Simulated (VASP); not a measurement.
A run of VASP 6.6.1 is set up as follows.

The input INCAR:

```
ALGO = Normal ; EDIFF = 1E-7
ENCUT = 520 ; GGA = CA
ISIF = 2 ; ISMEAR = -1
LASPH = T ; LCHARG = F
LREAL = F ; LWAVE = F
NBANDS = 14 ; NELM = 100
PREC = Accurate ; SIGMA = 0.05
```

KPOINTS

```
k-points
0
Gamma
  12 12 7
```

The input POSCAR:

```
Na
1.0
    3.5250413223      0.0000000000      0.0000000000
   -1.7625206612      3.0527753345      0.0000000000
    0.0000000000      0.0000000000      5.7105669422
Na
2
Direct
    0.3333333333      0.6666666667      0.2500000000
    0.6666666667      0.3333333333      0.7500000000
```

Potentials or basis: VASP PAW LDA potentials, release 64 (Na_pv).

Launch:

```bash
$ cat potpaw_LDA.64/Na_pv/POTCAR > POTCAR
$ mpirun -np 1 vasp_std > vasp.out
```

What does it give for the band gap on the k mesh?

Zero (bands 7 and 8 overlap by 4.31 eV).

What does it give for the pressure?

0.9 GPa.

Timing: a run of the LDA single point behind this (2 atoms in its input) needed 17 s of wall time on one MPI rank of Intel Xeon 6975P-C (Granite Rapids). The host was shared with other jobs, which can slow a run.
